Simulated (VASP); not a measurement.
# B2O3 in VASP: notebook, part 2 of 2

VASP 6.6.1. Earlier steps stand in the parts before.

### 3 Single point, PBE

Contents of INCAR:

```
PREC = Accurate ; ENCUT = 520
EDIFF = 1E-7 ; ISMEAR = -1
SIGMA = 0.05 ; LREAL = Auto
LASPH = T ; NELM = 80
ALGO = Normal ; ISIF = 2
LWAVE = F ; LCHARG = T
GGA = PE ; LELF = T
LVHAR = T ; NBANDS = 49
ISYM = 0
```

Contents of KPOINTS:

```
Automatic mesh
0
Gamma
  1 1 1
```

Contents of POSCAR:

```
B2O3
1.0
    5.8498440000      0.0085590000      0.0958080000
    0.0085590000      5.7194010000      0.0236370000
    0.0958080000      0.0236370000      5.5609530000
B O
6 9
Direct
    0.3998385326      0.4522223815      0.5149401711
    0.1253683105      0.7463330766      0.3752095438
    0.7689386801      0.8665321229      0.4763279429
    0.5269125406      0.1323076996      0.7745638573
    0.8334580596      0.5377626993      0.2254056010
    0.5358772727      0.2420437734      0.1617390907
    0.3826364875      0.3130836305      0.3212837810
    0.7477259883      0.3467953516      0.1137002357
    0.4630199616      0.3676725963      0.7345685724
    0.6902554440      0.6528493398      0.3998788709
    0.9941156413      0.9391483401      0.4466475655
    0.0472976017      0.6281958929      0.1744706069
    0.2785592288      0.6683670403      0.5330495700
    0.4960920148      0.0480907582      0.0158911063
    0.6331656743      0.9970867445      0.6081487334
```

Potentials or basis: VASP PAW PBE potentials, release 64 (B, O).

The run is started by

```sh
> cat potpaw_PBE.64/B/POTCAR potpaw_PBE.64/O/POTCAR > POTCAR
> mpirun -np 1 vasp_gam > vasp.out
```

OUTCAR:

```text
PREC = Accurate
   ENCUT = 520
   EDIFF = 1E-7
   ISMEAR = -1
   LREAL = Auto
   LASPH = T
   NELM = 80
   ISIF = 2
   GGA = PE
   ISYM = 0

 ion  position               nearest neighbor table
   1  0.400  0.452  0.515-   7 1.35   9 1.37  13 1.43
   2  0.125  0.746  0.375-  13 1.35  11 1.39  12 1.40
   3  0.769  0.867  0.476-  15 1.30  10 1.38  11 1.39
   4  0.527  0.132  0.775-  15 1.35   9 1.41  14 1.43
   5  0.833  0.538  0.225-   8 1.37  12 1.38  10 1.42
   6  0.536  0.242  0.162-   7 1.31   8 1.40  14 1.40
   7  0.383  0.313  0.321-   6 1.31   1 1.35
   8  0.748  0.347  0.114-   5 1.37   6 1.40
   9  0.463  0.368  0.735-   1 1.37   4 1.41
  10  0.690  0.653  0.400-   3 1.38   5 1.42
  11  0.994  0.939  0.447-   3 1.39   2 1.39
  12  0.047  0.628  0.174-   5 1.38   2 1.40
  13  0.279  0.668  0.533-   2 1.35   1 1.43
  14  0.496  0.048  0.016-   6 1.40   4 1.43
  15  0.633  0.997  0.608-   3 1.30   4 1.35

IMPORTANT INFORMATION: All symmetrisations will be switched off!
NOSYMM: (Re-)initialisation of all symmetry stuff for point group C_1.

----------------------------------------------------------------------------------------

                                     Primitive cell

  volume of cell :     186.0000

  direct lattice vectors                    reciprocal lattice vectors
     5.849844000  0.008559000  0.095808000     0.170993318 -0.000243718 -0.002944957
     0.008559000  5.719401000  0.023637000    -0.000243718  0.174846903 -0.000738993
     0.095808000  0.023637000  5.560953000    -0.002944957 -0.000738993  0.179879171

  length of vectors
     5.850634774  5.719456247  5.561828490     0.171018850  0.174848635  0.179904795

  position of ions in fractional coordinates (direct lattice)
     0.399838533  0.452222382  0.514940171
     0.125368311  0.746333077  0.375209544
     0.768938680  0.866532123  0.476327943
     0.526912541  0.132307700  0.774563857
     0.833458060  0.537762699  0.225405601
     0.535877273  0.242043773  0.161739091
     0.382636488  0.313083631  0.321283781
     0.747725988  0.346795352  0.113700236
     0.463019962  0.367672596  0.734568572
     0.690255444  0.652849340  0.399878871
     0.994115641  0.939148340  0.446647566
     0.047297602  0.628195893  0.174470607
     0.278559229  0.668367040  0.533049570
     0.496092015  0.048090758  0.015891106
     0.633165674  0.997086745  0.608148733

  ion indices of the primitive-cell ions
   primitive index   ion index
                 1           1
                 2           2
                 3           3
                 4           4
                 5           5
                 6           6
                 7           7
                 8           8
                 9           9
                10          10
                11          11
                12          12
                13          13
                14          14
                15          15

----------------------------------------------------------------------------------------

 KPOINTS: Automatic mesh

Automatic generation of k-mesh.
 Grid dimensions read from file:
 generate k-points for:    1    1    1

 Generating k-lattice:

  Cartesian coordinates                     Fractional coordinates (reciprocal lattice)
     0.170993318 -0.000243718 -0.002944957     1.000000000 -0.000000000  0.000000000
    -0.000243718  0.174846903 -0.000738993    -0.000000000  1.000000000  0.000000000
    -0.002944957 -0.000738993  0.179879171     0.000000000 -0.000000000  1.000000000

  Length of vectors
     0.171018850  0.174848635  0.179904795

  Shift w.r.t. Gamma in fractional coordinates (k-lattice)
     0.000000000  0.000000000  0.000000000

 Subroutine IBZKPT returns following result:
 ===========================================

 Found      1 irreducible k-points:

 Following reciprocal coordinates:
            Coordinates               Weight
  0.000000  0.000000  0.000000      1.000000
   k-points           NKPTS =      1   k-points in BZ     NKDIM =      1   number of bands    NBANDS=     49
   number of dos      NEDOS =    301   number of ions     NIONS =     15
   total plane-waves  NPLWV =  96768
   dimension x,y,z NGX =    48 NGY =   48 NGZ =   42
   dimension x,y,z NGXF=    96 NGYF=   96 NGZF=   84
   ions per type =               6   9
   NGX,Y,Z   is equivalent  to a cutoff of  13.64, 13.95, 12.55 a.u.
   NGXF,Y,Z  is equivalent  to a cutoff of  27.28, 27.90, 25.11 a.u.
 SYSTEM =  unknown system
   PREC   = accura    normal or accurate (medium, high low for compatibility)
   ISTART =      0    job   : 0-new  1-cont  2-samecut
   ICHARG =      2    charge: 1-file 2-atom 10-const
   ISPIN  =      1    spin polarized calculation?
   LNONCOLLINEAR =      F non collinear calculations
   LSORBIT =      F    spin-orbit coupling
   LASPH  =      T    aspherical Exc in radial PAW
   ENCUT  =  520.0 eV  38.22 Ry    6.18 a.u.  10.88 10.63 10.34*2*pi/ulx,y,z
   NELM   =     80;   NELMIN=  2; NELMDL= -5     # of ELM steps
   EDIFF  = 0.1E-06   stopping-criterion for ELM
   LREAL  =      T    real-space projection
   EDIFFG = 0.1E-05   stopping-criterion for IOM
   NSW    =      0    number of steps for IOM
   IBRION =     -1    ionic relax: 0-MD 1-quasi-New 2-CG
   NFREE  =      0    steps in history (QN), initial steepest desc. (CG)
   ISIF   =      2    stress and relaxation
   ISYM   =      0    0-nonsym 1-usesym 2-fastsym
   POTIM  = 0.5000    time-step for ionic-motion
   TEBEG  =    0.0;   TEEND  =   0.0 temperature during run
   PSTRESS=    0.0 pullay stress
   NELECT =      72.0000    total number of electrons
   NUPDOWN=      -1.0000    fix difference up-down
   EMIN   =  10.00;   EMAX   =-10.00  energy-range for DOS
   EFERMI =   0.00;   METHOD = LEGACY
   ISMEAR =    -1;   SIGMA  =   0.05  broadening in eV -4-tet -1-fermi 0-gaus
   EFERMI_NEDOS =   21; number of points for ismear=-14 and -15
   IALGO  =     38    algorithm
   IMIX   =      4    mixing-type and parameters
     AMIX     =   0.40;   BMIX     =  1.00
     AMIX_MAG =   1.60;   BMIX_MAG =  1.00
  volume/ion in A,a.u.               =      12.40        83.68
  Fermi-wavevector in a.u.,A,eV,Ry     =   1.193112  2.254655 19.368125  1.423517
  Thomas-Fermi vector in A             =   2.329134
   LORBIT       =      0    0 simple, 1 ext, 2 COOP (PROOUT), +10 PAW based schemes
   GGA     = PE    functional components
   LHFCALC =     F    Hartree Fock is set to
   AEXX    =    0.0000 exact exchange contribution
   IVDW    =     0    specifies the selected vdW correction
   LEPSILON=     F    determine dielectric tensor
   LRPA    =     F    only Hartree local field effects (RPA)
 non-spin polarized calculation
  energy-cutoff  :      520.00
  volume of cell :      186.00
 maximum number of plane-waves:      2509
 NGX is ok and might be reduce to    42
   NGX = 21   NGY = 21   NGZ = 21

 number of electron      72.0000012 magnetization

 Free energy of the ion-electron system (eV)
  ---------------------------------------------------
  ext. energy  EPLUGINS =         0.00000000
  ---------------------------------------------------
  free energy    TOTEN  =      -118.52036341 eV

  energy without entropy =     -118.52036341  energy(sigma->0) =     -118.52036341

 E-fermi :  -0.5276     XC(G=0):  -8.1336

 val. band max:       -1.8205897861   @ k =   0.0000   0.0000   0.0000
 cond. band min:       4.2945451890   @ k =   0.0000   0.0000   0.0000
 fundamental gap:      6.1151349750
 Fermi energy:        -0.5275623111

 k-point     1 :       0.0000    0.0000    0.0000
  band No.  band energies     occupation
      1     -22.1383      2.00000
      2     -21.2913      2.00000
      3     -20.9643      2.00000
      4     -20.5498      2.00000
      5     -20.1623      2.00000
      6     -19.9779      2.00000
[... 40 lines left out ...]
     47       9.6438      0.00000
     48       9.9519      0.00000
 [bands above 48 left out]

------------------------ aborting loop because EDIFF is reached ----------------------------------------

  FORCE on cell =-STRESS in cart. coord.  units (eV):
  Direction    XX          YY          ZZ          XY          YZ          ZX
  --------------------------------------------------------------------------------------
  -------------------------------------------------------------------------------------
  Total        7.0810614      0.5202325      6.0210477     -2.7261133      3.8806282     -1.1267466
  in kB       60.9952398      4.4812074     51.8644348    -23.4823458     33.4271707     -9.7056323
  external PRESSURE =      39.1136273 kB  Pullay stress =       0.0000000 kB

 VOLUME and BASIS-vectors are now :
 -----------------------------------------------------------------------------
  energy-cutoff  :      520.00
  volume of cell :      186.00
      direct lattice vectors                 reciprocal lattice vectors
     5.849844000  0.008559000  0.095808000     0.170993318 -0.000243718 -0.002944957
     0.008559000  5.719401000  0.023637000    -0.000243718  0.174846903 -0.000738993
     0.095808000  0.023637000  5.560953000    -0.002944957 -0.000738993  0.179879171

 POSITION                                       TOTAL-FORCE (eV/Angst)
 -----------------------------------------------------------------------------------
      2.39220      2.60203      2.91255        -0.798322      1.934660      1.174885
      0.77572      4.27852      2.11618        -0.036835      0.456304      0.139157
      4.55122      4.97388      2.74299         1.310368      0.010140      0.353614
      3.15770      0.77954      4.36092         0.155063      0.151640      1.149122
      4.90180      3.08814      1.34603        -0.347581      0.182206     -0.319199
      3.15237      1.39276      0.95649         1.059509     -1.079879     -1.556736
      2.27182      1.80152      1.83070        -0.924347     -0.183891      0.546099
      4.38794      1.99255      0.71212         0.335332      0.273783      0.356315
      2.78212      2.12419      4.13795         0.438885     -1.645884     -0.218601
      4.08179      3.74927      2.30527         1.150781     -0.786949     -0.983331
      5.86625      5.39043      2.60123        -0.296108     -0.509206     -0.201259
      0.29878      3.59743      0.98960        -0.187842     -0.730494      0.328629
      1.68632      3.83764      3.00675        -0.068219     -0.925040     -0.605597
      2.90400      0.27967      0.13704        -0.087841      1.368675     -1.263151
      3.77072      5.72253      3.46612        -1.702843      1.483937      1.100054
 -----------------------------------------------------------------------------------
    total drift:                                0.009418      0.006266     -0.004380

  FREE ENERGIE OF THE ION-ELECTRON SYSTEM (eV)
  ---------------------------------------------------
  free  energy   TOTEN  =      -118.5203634095 eV

  energy  without entropy=     -118.5203634095  energy(sigma->0) =     -118.52036341
```

Run time: 37 s. Hardware: 1 thread of Intel Xeon 8259CL, shared host; peak memory 0.27 GiB.

What came out:

- Free energy: -118.5204 eV
- Pressure: 3.9 GPa
- Largest force: 2.512 eV/Å
- Band gap on the k mesh: 6.12 eV

Forces in eV/Å, atoms in the order of the input:
```
B   -0.798  1.935  1.175
B   -0.037  0.456  0.139
B    1.310  0.010  0.354
B    0.155  0.152  1.149
B   -0.348  0.182 -0.319
B    1.060 -1.080 -1.557
O   -0.924 -0.184  0.546
O    0.335  0.274  0.356
O    0.439 -1.646 -0.219
O    1.151 -0.787 -0.983
O   -0.296 -0.509 -0.201
O   -0.188 -0.730  0.329
O   -0.068 -0.925 -0.606
O   -0.088  1.369 -1.263
O   -1.703  1.484  1.100
```

Stress tensor (GPa, compression positive):
```
 6.10 -2.35 -0.97
-2.35  0.45  3.34
-0.97  3.34  5.19
```

Caveat: the k points lie up to 1.13 Å⁻¹ apart.

### 4 Single point, PBE

Contents of INCAR:

```
ALGO     = Normal         # electronic algorithm
EDIFF    = 1E-6           # SCF threshold, eV
ENCUT    = 520            # plane-wave cutoff, eV
GGA      = PE             # functional
ISIF     = 2              # what is computed and relaxed
ISMEAR   = -1             # smearing method
ISYM     = 0            
LASPH    = True           # aspherical terms in the spheres
LCHARG   = False          # write CHGCAR
LREAL    = Auto         
LWAVE    = False          # write WAVECAR
NBANDS   = 49             # bands
NELM     = 80             # most SCF steps
PREC     = Accurate       # precision mode
SIGMA    = 0.05           # smearing width, eV
```

Contents of KPOINTS:

```
k-points
0
Gamma
  1 1 1
```

Contents of POSCAR:

```
B2O3
1.0
    5.8498440000      0.0085590000      0.0958080000
    0.0085590000      5.7194010000      0.0236370000
    0.0958080000      0.0236370000      5.5609530000
B O
6 9
Direct
    0.4398933183      0.4879465954      0.4972588524
    0.1393853167      0.7524559663      0.3769765668
    0.7759316071      0.8742628832      0.4890126913
    0.5165905568      0.1374942408      0.7673056292
    0.8411835253      0.5415106486      0.2228186790
    0.5471658875      0.2477425760      0.1506396906
    0.4091052188      0.3199584316      0.3255444867
    0.7650020261      0.3542460208      0.0962601865
    0.4783408138      0.3753539051      0.7148276353
    0.7046910216      0.6377659801      0.4183765064
    0.9924296238      0.9458845684      0.4397617511
    0.0596818436      0.6183975479      0.1818601846
    0.3037167540      0.6864442997      0.5103132541
    0.4847930225      0.0649105059      0.0048417349
    0.6290505452      1.0001458084      0.6112035975
```

The run is started by

```sh
> cat potpaw_PBE.64/B/POTCAR potpaw_PBE.64/O/POTCAR > POTCAR
> mpirun -np 1 vasp_gam > vasp.out
```

Run time: 30 s. Hardware: 1 thread of Intel Xeon 8259CL, shared host; peak memory 0.27 GiB.

The run converged. Its results:

```
Free energy            : -118.3990 eV
Pressure               : 4.4 GPa
Largest force          : 3.124 eV/Å
Band gap on the k mesh : 5.67 eV
```

Forces on the atoms (eV/Å):
```
B    0.775 -0.764  1.037
B   -2.338  0.850 -1.890
B    0.087 -1.365 -0.077
B    0.417  2.223  0.338
B    0.265 -0.981 -0.134
B    1.011  0.280 -0.864
O   -0.730 -0.041 -0.976
O   -0.970 -0.007  0.626
O   -0.012 -1.078  1.348
O    0.889  0.570 -0.827
O    1.028 -1.038  0.019
O   -0.185  0.576  0.782
O    0.474  0.402  1.039
O   -0.049  0.457 -0.349
O   -0.664 -0.083 -0.073
```

Stress tensor (GPa, compression positive):
```
 6.01 -3.25  0.81
-3.25 -1.36  2.75
 0.81  2.75  8.51
```

Levels at points of the mesh, in eV from the valence-band top:
| k point | band 32 | band 33 | band 34 | band 35 | band 36 | band 37 | band 38 | band 39 | band 40 | band 41 |
| --- | --- | --- | --- | --- | --- | --- | --- | --- | --- | --- |
| (0.00, 0.00, 0.00) | -1.06 | -0.77 | -0.35 | -0.15 | 0.00 | 5.67 | 6.75 | 7.00 | 7.13 | 7.63 |

Caveat: the k points lie up to 1.13 Å⁻¹ apart.
